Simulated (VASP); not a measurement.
# Al (C2/c) in VASP: further runs

The runs below take Al through single point, with PBE.

All numbers are computed with VASP 6.6.1; they aren't measurements. Logs are shortened: lines on timing, memory, paths and dates and some standing lists are left out, and cuts for length are marked.

## Step 1: The cell of the first run

It takes space group C2/c (No. 15, monoclinic). The conventional cell has a = 2.803 Å, b = 8.759 Å, c = 2.882 Å, α = 90.00°, β = 90.61°, γ = 90.00°. Within 3.7 Å of Al (site symmetry 2) lie 10 Al at 2.78 to 2.88 Å.

## Step 2: Single point, PBE

INCAR

```
  ALGO = Normal
  EDIFF = 1E-6
  ENCUT = 520
  GGA = PE
  ISIF = 2
  ISMEAR = -1
  ISYM = 0
  LASPH = True
  LCHARG = True
  LELF = True
  LREAL = False
  LVHAR = True
  LWAVE = False
  NBANDS = 10
  NELM = 80
  PREC = Accurate
  SIGMA = 0.1
```

KPOINTS

```
k-points
0
Gamma
  13 13 9
```

POSCAR

```
Al
1.0
   -3.3008843405      2.8925855080      1.3713954496
    2.8925855080     -3.3008843405      1.3713954496
    2.3980937072      2.3980937072     -2.1191955092
Al
2
Direct
    0.9895469831      0.0104530169      0.0000000000
    0.7604530169      0.2395469831      0.5000000000
```

Potentials or basis: VASP PAW PBE potentials, release 64 (Al).

Launch:

```
$ cat potpaw_PBE.64/Al/POTCAR > POTCAR
$ mpirun -np 1 vasp_std > vasp.out
```

OUTCAR:

```text
EDIFF = 1E-6
   ENCUT = 520
   GGA = PE
   ISIF = 2
   ISMEAR = -1
   ISYM = 0
   LASPH = True
   LREAL = False
   NELM = 80
   PREC = Accurate

 ion  position               nearest neighbor table
   1  0.990  0.010  0.000-   2 2.78   2 2.78   2 2.83   2 2.83   2 2.85   2 2.85
   2  0.760  0.240  0.500-   1 2.78   1 2.78   1 2.83   1 2.83   1 2.85   1 2.85

IMPORTANT INFORMATION: All symmetrisations will be switched off!
NOSYMM: (Re-)initialisation of all symmetry stuff for point group C_1.

----------------------------------------------------------------------------------------

                                     Primitive cell

  volume of cell :      35.3784

  direct lattice vectors                    reciprocal lattice vectors
    -3.300884341  2.892585508  1.371395450     0.104766976  0.266227356  0.419819299
     2.892585508 -3.300884341  1.371395450     0.266227356  0.104766976  0.419819299
     2.398093707  2.398093707 -2.119195509     0.240081643  0.240081643  0.071478328

  length of vectors
     4.598218550  4.598218550  3.999086954     0.508036779  0.508036779  0.346969079

  position of ions in fractional coordinates (direct lattice)
     0.989546983  0.010453017  0.000000000
     0.760453017  0.239546983  0.500000000

  ion indices of the primitive-cell ions
   primitive index   ion index
                 1           1
                 2           2

----------------------------------------------------------------------------------------

 KPOINTS: k-points

Automatic generation of k-mesh.
 Grid dimensions read from file:
 generate k-points for:   13   13    9

 Generating k-lattice:

  Cartesian coordinates                     Fractional coordinates (reciprocal lattice)
     0.008058998  0.020479027  0.032293792     0.076923077  0.000000000  0.000000000
     0.020479027  0.008058998  0.032293792     0.000000000  0.076923077  0.000000000
     0.026675738  0.026675738  0.007942036    -0.000000000 -0.000000000  0.111111111

  Length of vectors
     0.039079752  0.039079752  0.038552120

  Shift w.r.t. Gamma in fractional coordinates (k-lattice)
     0.000000000  0.000000000  0.000000000

 Subroutine IBZKPT returns following result:
 ===========================================

 Found    761 irreducible k-points:

 Following reciprocal coordinates:
            Coordinates               Weight
  0.000000  0.000000  0.000000      1.000000
  0.076923 -0.000000  0.000000      2.000000
  0.000000 -0.076923 -0.000000      2.000000
  0.153846  0.000000 -0.000000      2.000000
  0.000000 -0.153846  0.000000      2.000000
  0.230769  0.000000  0.000000      2.000000
[... 16 lines left out ...]
  0.461538  0.076923  0.000000      2.000000
 -0.076923 -0.461538  0.000000      2.000000
 [... further k-points ...]
   k-points           NKPTS =    761   k-points in BZ     NKDIM =    761   number of bands    NBANDS=     10
   number of dos      NEDOS =    301   number of ions     NIONS =      2
   total plane-waves  NPLWV =  38880
   dimension x,y,z NGX =    36 NGY =   36 NGZ =   30
   dimension x,y,z NGXF=    72 NGYF=   72 NGZF=   60
   ions per type =               2
   NGX,Y,Z   is equivalent  to a cutoff of  13.02, 13.02, 12.47 a.u.
   NGXF,Y,Z  is equivalent  to a cutoff of  26.03, 26.03, 24.94 a.u.
 SYSTEM =  unknown system
   PREC   = accura    normal or accurate (medium, high low for compatibility)
   ISTART =      0    job   : 0-new  1-cont  2-samecut
   ICHARG =      2    charge: 1-file 2-atom 10-const
   ISPIN  =      1    spin polarized calculation?
   LNONCOLLINEAR =      F non collinear calculations
   LSORBIT =      F    spin-orbit coupling
   LASPH  =      T    aspherical Exc in radial PAW
   ENCUT  =  520.0 eV  38.22 Ry    6.18 a.u.   8.55  8.55  7.44*2*pi/ulx,y,z
   NELM   =     80;   NELMIN=  2; NELMDL= -5     # of ELM steps
   EDIFF  = 0.1E-05   stopping-criterion for ELM
   LREAL  =      F    real-space projection
   EDIFFG = 0.1E-04   stopping-criterion for IOM
   NSW    =      0    number of steps for IOM
   IBRION =     -1    ionic relax: 0-MD 1-quasi-New 2-CG
   NFREE  =      0    steps in history (QN), initial steepest desc. (CG)
   ISIF   =      2    stress and relaxation
   ISYM   =      0    0-nonsym 1-usesym 2-fastsym
   POTIM  = 0.5000    time-step for ionic-motion
   TEBEG  =    0.0;   TEEND  =   0.0 temperature during run
   PSTRESS=    0.0 pullay stress
   NELECT =       6.0000    total number of electrons
   NUPDOWN=      -1.0000    fix difference up-down
   EMIN   =  10.00;   EMAX   =-10.00  energy-range for DOS
   EFERMI =   0.00;   METHOD = LEGACY
   ISMEAR =    -1;   SIGMA  =   0.10  broadening in eV -4-tet -1-fermi 0-gaus
   EFERMI_NEDOS =   21; number of points for ismear=-14 and -15
   IALGO  =     38    algorithm
   IMIX   =      4    mixing-type and parameters
     AMIX     =   0.40;   BMIX     =  1.00
     AMIX_MAG =   1.60;   BMIX_MAG =  1.00
  volume/ion in A,a.u.               =      17.69       119.37
  Fermi-wavevector in a.u.,A,eV,Ry     =   0.906176  1.712425 11.172496  0.821155
  Thomas-Fermi vector in A             =   2.029833
   LORBIT       =      0    0 simple, 1 ext, 2 COOP (PROOUT), +10 PAW based schemes
   GGA     = PE    functional components
   LHFCALC =     F    Hartree Fock is set to
   AEXX    =    0.0000 exact exchange contribution
   IVDW    =     0    specifies the selected vdW correction
   LEPSILON=     F    determine dielectric tensor
   LRPA    =     F    only Hartree local field effects (RPA)
 non-spin polarized calculation
  energy-cutoff  :      520.00
  volume of cell :       35.38
 maximum number of plane-waves:       968
   NGX = 17   NGY = 17   NGZ = 15

 number of electron       6.0000000 magnetization

 Free energy of the ion-electron system (eV)
  ---------------------------------------------------
  ext. energy  EPLUGINS =         0.00000000
  ---------------------------------------------------
  free energy    TOTEN  =        -7.34499532 eV

  energy without entropy =       -7.31849435  energy(sigma->0) =       -7.33174484

 E-fermi :   7.2372     XC(G=0):  -9.9116

 val. band max:        7.2359900822   @ k =   0.3077   0.1538   0.4444
 cond. band min:       7.2527441409   @ k =  -0.0000   0.0769  -0.4444
 fundamental gap:      0.0167540588
 Fermi energy:         7.2372359360

 k-point     1 :       0.0000    0.0000    0.0000
  band No.  band energies     occupation
      1      -3.4642      2.00000
      2       3.7623      2.00000
      3       4.5399      2.00000
      4      12.9456      0.00000
      5      13.3018      0.00000
      6      15.1493      0.00000
      7      16.3359      0.00000
      8      16.5253      0.00000
      9      18.0600      0.00000
     10      19.2583      0.00000

 k-point     2 :       0.0769   -0.0000    0.0000
  band No.  band energies     occupation
      1      -3.2395      2.00000
      2       3.6745      2.00000
      3       5.0500      2.00000
      4      10.9297      0.00000
      5      13.3516      0.00000
      6      14.2436      0.00000
      7      16.1834      0.00000
      8      17.5041      0.00000
      9      18.3067      0.00000
     10      19.6292      0.00000

 k-point     3 :       0.0000   -0.0769   -0.0000
  band No.  band energies     occupation
      1      -3.2395      2.00000
      2       3.6745      2.00000
      3       5.0500      2.00000
      4      10.9297      0.00000
      5      13.3516      0.00000
      6      14.2436      0.00000
      7      16.1834      0.00000
      8      17.5041      0.00000
      9      18.3067      0.00000
     10      19.6292      0.00000

 k-point     4 :       0.1538    0.0000   -0.0000
  band No.  band energies     occupation
      1      -2.5677      2.00000
      2       3.7996      2.00000
      3       6.1786      1.99995
      4       9.0478      0.00000
      5      11.4147      0.00000
      6      12.5197      0.00000
      7      15.4349      0.00000
      8      17.6615      0.00000
      9      19.1020      0.00000
     10      21.5791      0.00000

 k-point     5 :       0.0000   -0.1538    0.0000
  band No.  band energies     occupation
      1      -2.5677      2.00000
      2       3.7996      2.00000
      3       6.1786      1.99995
      4       9.0478      0.00000
      5      11.4147      0.00000
      6      12.5197      0.00000
      7      15.4349      0.00000
      8      17.6615      0.00000
      9      19.1020      0.00000
     10      21.5791      0.00000

 k-point     6 :       0.2308    0.0000    0.0000
  band No.  band energies     occupation
      1      -1.4553      2.00000
      2       4.3113      2.00000
      3       7.5420      0.09060
      4       7.6719      0.02556
      5       9.7339      0.00000
      6      11.1963      0.00000
      7      13.5617      0.00000
      8      16.7622      0.00000
      9      17.9648      0.00000
     10      20.1040      0.00000
[... 183 lines left out ...]
 k-point    21 :       0.3846    0.0769   -0.0000
  band No.  band energies     occupation
      1       4.1115      2.00000
      2       5.3151      2.00000
      3       6.7806      1.97942
      4       7.5609      0.07564
      5       8.4372      0.00001
      6       9.2711      0.00000
      7      10.3787      0.00000
      8      11.3251      0.00000
      9      14.3766      0.00000
     10      15.6207      0.00000

 k-point    22 :      -0.0769   -0.3846    0.0000
  band No.  band energies     occupation
      1       4.1115      2.00000
      2       5.3151      2.00000
      3       6.7806      1.97942
      4       7.5609      0.07564
      5       8.4372      0.00001
      6       9.2711      0.00000
      7      10.3787      0.00000
      8      11.3251      0.00000
      9      14.3766      0.00000
     10      15.6207      0.00000

 k-point    23 :       0.4615    0.0769    0.0000
  band No.  band energies     occupation
      1       4.5478      2.00000
      2       5.3679      2.00000
      3       6.6222      1.99574
      4       6.9253      1.91538
      5       7.8438      0.00463
      6       8.9491      0.00000
      7      10.8819      0.00000
      8      11.8186      0.00000
      9      16.1939      0.00000
     10      16.6993      0.00000

 k-point    24 :      -0.0769   -0.4615    0.0000
  band No.  band energies     occupation
      1       4.5478      2.00000
      2       5.3679      2.00000
      3       6.6222      1.99574
      4       6.9253      1.91538
      5       7.8438      0.00463
      6       8.9491      0.00000
      7      10.8819      0.00000
      8      11.8186      0.00000
      9      16.1939      0.00000
     10      16.6993      0.00000

 [... further k-points ...]
[... 5 lines left out ...]
  --------------------------------------------------------------------------------------
  -------------------------------------------------------------------------------------
  Total       -0.0079021     -0.0079019     -0.0090222      0.0003910      0.0007840      0.0007842
  in kB       -0.3578640     -0.3578528     -0.4085888      0.0177054      0.0355033      0.0355157
  external PRESSURE =      -0.3747685 kB  Pullay stress =       0.0000000 kB

 VOLUME and BASIS-vectors are now :
 -----------------------------------------------------------------------------
  energy-cutoff  :      520.00
  volume of cell :       35.38
      direct lattice vectors                 reciprocal lattice vectors
    -3.300884341  2.892585508  1.371395450     0.104766976  0.266227356  0.419819299
     2.892585508 -3.300884341  1.371395450     0.266227356  0.104766976  0.419819299
     2.398093707  2.398093707 -2.119195509     0.240081643  0.240081643  0.071478328

 POSITION                                       TOTAL-FORCE (eV/Angst)
 -----------------------------------------------------------------------------------
     -3.23614      2.82785      1.37140        -0.000048      0.000048      0.000000
     -0.61821      2.60801      0.31180         0.000048     -0.000048     -0.000000
 -----------------------------------------------------------------------------------
    total drift:                                0.000000     -0.000000      0.000000

  FREE ENERGIE OF THE ION-ELECTRON SYSTEM (eV)
  ---------------------------------------------------
  free  energy   TOTEN  =        -7.3449953204 eV

  energy  without entropy=       -7.3184943503  energy(sigma->0) =       -7.33174484
```

Run time: 2.7 min. Hardware: 1 thread of AMD EPYC 9R45 (Zen 5), shared host; peak memory 0.31 GiB.

What came out:

| Quantity | Value |
| --- | --- |
| Free energy | -7.3450 eV |
| Pressure | 0.0 GPa |
| Band gap on the k mesh | zero (bands 3 and 4 overlap by 8.36 eV) |

## Step 3: Single point, PBE (15.57 Å³/atom)

This run uses another cell than the first one, of 15.57 Å³/atom.

INCAR

```
SYSTEM = Al
PREC = Accurate
ENCUT = 520
EDIFF = 1E-6
ISMEAR = -1
SIGMA = 0.1
LREAL = .False.
LASPH = .True.
NELM = 60
ALGO = Normal
ISIF = 2
LWAVE = .False.
LCHARG = .True.
GGA = PE
LELF = .True.
LVHAR = .True.
NBANDS = 10
```

KPOINTS

```
Automatic mesh
0
Gamma
  18 18 12
  0 0 0
```

POSCAR

```
Al
1.0
   -3.1631845550      2.7719183283      1.3141862779
    2.7719183283     -3.1631845550      1.3141862779
    2.2980547616      2.2980547616     -2.0307910887
Al
2
Direct
    0.9895469831      0.0104530169      0.0000000000
    0.7604530169      0.2395469831      0.5000000000
```

Potentials or basis: VASP PAW PBE potentials, release 64 (Al).

Launch:

```
$ cat potpaw_PBE.64/Al/POTCAR > POTCAR
$ mpirun -np 1 vasp_std > vasp.out
```

It took 3.6 min on 1 thread of AMD EPYC 9R45 (Zen 5), shared host; peak memory 0.35 GiB.

The run converged. Its results:

```
Free energy            : -7.2006 eV
Pressure               : 11.9 GPa
Largest force          : 0.084 eV/Å
Band gap on the k mesh : zero (bands 3 and 4 overlap by 9.85 eV)
```

Forces in eV/Å, atoms in the order of the input:
```
Al  -0.059  0.059  0.000
Al   0.059 -0.059  0.000
```

Stress tensor (GPa, compression positive):
```
11.90 -0.40 -0.05
-0.40 11.90 -0.05
-0.05 -0.05 11.80
```

Levels at points of the mesh, in eV from the Fermi level:
```tsv
k point	band 1	band 2	band 3	band 4	band 5	band 6
(0.00, 0.00, 0.00)	-11.56	-3.85	-2.76	6.24	6.37	8.75
(0.50, 0.00, 0.00)	-2.29	-2.11	-0.83	-0.63	1.66	1.77
(0.50, 0.50, 0.00)	-9.93	-8.94	5.63	6.39	7.05	7.54
(0.00, 0.00, 0.50)	-6.81	-6.81	0.58	0.58	1.87	1.87
(0.50, 0.00, 0.50)	-6.27	-5.89	-2.63	-1.18	5.60	6.19
(0.50, 0.50, 0.50)	-5.27	-5.27	-4.22	-4.22	9.73	9.73
```

Caveat: the cell stands under pressure.

(Part 1 of 2 ends here.)
